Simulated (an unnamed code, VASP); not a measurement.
# Two plane-wave programs on In4O

```
In O
1.0
     4.42494    0.00000    0.00000
     0.00000    4.42494    0.00000
     0.00000    0.00000    6.39552
In O
4 1
Direct
  0.00000 0.50000 0.75566
  0.50000 0.00000 0.75566
  0.00000 0.50000 0.24434
  0.50000 0.00000 0.24434
  0.00000 0.00000 0.00000
```

Alike in both runs: functional PBE; k mesh 6 × 6 × 2; occupations gaussian, width 0.1 eV; no spin polarisation.

The unnamed code relaxed the structure, and its values are those at the end. VASP's run is a single point on that final structure, the one shown.

|  | VASP | unnamed code |
| --- | --- | --- |
| version | VASP 6.6.1 | unnamed code |
| potentials or method | VASP PAW PBE potentials, release 64 (In_d, O) | scalar-relativistic, plane waves, PAW |
| plane-wave cutoff (eV) | 520 | 420 |
| valence electrons in the cell | 58 | 58 |

|  | VASP | unnamed code | unnamed code less VASP |
| --- | --- | --- | --- |
| gap on the k mesh at the Fermi level (eV) | none | none | - |
| pressure (GPa) | 0.0 | 0.0 | +0.02 |
| rms of the force components (eV/Å) | 0.008 | 0.005 | -0.0025 |

A gap of «none» marks a metal or a gap that the smearing closes. The functional is the same, so the differences come from potentials, cutoffs and numerics.

The k mesh is coarse, so the values compare programs but aren't converged.

Run times:

|  | unnamed code | VASP |
| --- | --- | --- |
| wall time | 157 s | not given |
| run on | 1 thread | 1 core |
| processor | Intel Xeon at 2.5 GHz (Skylake/Cascade Lake) | Intel Xeon 6975P-C (Granite Rapids) |
| launch command | `dft run input.yaml --threads 1 --pin off --max-ram 2560MiB --backend cpu --events-out ev --progress --plain --runs-dir out` | `mpirun -np 1 vasp_std > vasp.out` |

Each time is that of a single run on a host shared with other jobs, which can slow it. The unnamed code's time covers its whole relaxation, of 13 steps. The unnamed code was a development build. These times show the scale of the cost.
